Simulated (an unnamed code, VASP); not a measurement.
One calculation of TaO2, two programs

The input INCAR:

```
SYSTEM = TaO2
PREC     = Accurate       ! precision mode
ENCUT    = 520            ! plane-wave cutoff, eV
EDIFF    = 1E-6           ! SCF threshold, eV
ISMEAR   = 0              ! smearing method
SIGMA    = 0.1            ! smearing width, eV
LREAL    = .False.        ! projectors in reciprocal space
LASPH    = .True.         ! aspherical terms in the spheres
NELM     = 120            ! most SCF steps
ALGO     = Normal         ! electronic algorithm
ISIF     = 2              ! what is computed and relaxed
LWAVE    = .False.        ! write WAVECAR
LCHARG   = .False.        ! write CHGCAR
LDIPOL   = .True.       
IDIPOL   = 3            
DIPOL    = 0.5 0.5 0.500
GGA      = PE             ! functional
IVDW     = 12             ! dispersion correction
NBANDS   = 20             ! bands
GGA_COMPAT= .False.      
NELMDL   = -8
```

Contents of KPOINTS:

```
Automatic mesh
0
Gamma
  18 18 1
  0 0 0
```

Contents of POSCAR:

```
TaO2
1.0
    3.0250000000      0.0000000000      0.0000000000
   -1.5125000000      2.6197268464      0.0000000000
    0.0000000000      0.0000000000     32.0000000000
Ta O
1 2
Direct
    0.0000000000      0.0000000000      0.5000000000
    0.3333333333      0.6666666667      0.5369687500
    0.3333333333      0.6666666667      0.4630312500
```

Input for the unnamed code:

```yaml
crystal:
  lattice:
    - [3.025, 0.0, 0.0]
    - [-1.5125, 2.6197268464, 0.0]
    - [0.0, 0.0, 32.0]
  atoms:
    - { symbol: Ta, position: [0.0, 0.0, 0.5] }
    - { symbol: O, position: [0.3333333333, 0.6666666667, 0.53696875] }
    - { symbol: O, position: [0.3333333333, 0.6666666667, 0.46303125] }
  periodic: [true, true, false]
basis:
  ecutwfc: 420
kpoints:
  mp_grid: { grid: [18, 18, 1] }
hamiltonian:
  xc: pbe
  pseudopotentials: { kind: paw, paw: { folder: soft_1 } }
  dispersion: d3bj
scf:
  occupations: { method: gaussian, width: 0.1 }
output:
  forces: true
  stress: true
  eigenvalues: true
```

Alike in both runs: task single point; functional PBE; dispersion D3(BJ); k mesh 18 × 18 × 1; occupations gaussian, width 0.1 eV; no spin polarisation.

```csv
,VASP,unnamed code
version,VASP 6.6.1,unnamed code
potentials or method,"VASP PAW PBE potentials, release 64 (Ta_sv_GW, O)","scalar-relativistic, plane waves, PAW"
plane-wave cutoff (eV),520,420
valence electrons in the cell,25,25
```

```csv
,VASP,unnamed code,unnamed code less VASP
gap on the k mesh at the Fermi level (eV),none,none,-
rms of the force components (eV/Å),0.155,0.172,+0.0175
```

Atom by atom the forces differ by 0.017 eV/Å (rms over components). A gap of «none» marks a metal or a gap that the smearing closes.

Spin-orbit coupling is off throughout.

Cost of the runs:

|  | unnamed code | VASP |
| --- | --- | --- |
| wall time | 14 s | not given |
| run on | 1 thread | 1 core |
| processor | Arm Neoverse V2 | AMD EPYC 9R45 (Zen 5) |
| launch command | `dft run input.yaml --threads 1 --pin off --max-ram 3072MiB --backend cpu --events-out ev --progress --plain --runs-dir out` | `mpirun -np 1 vasp_std > vasp.out` |

Each run was timed once on a host shared with other jobs, which can slow it. A time includes anything else that the run computed. The unnamed code was a development build. These times show the scale of the cost.
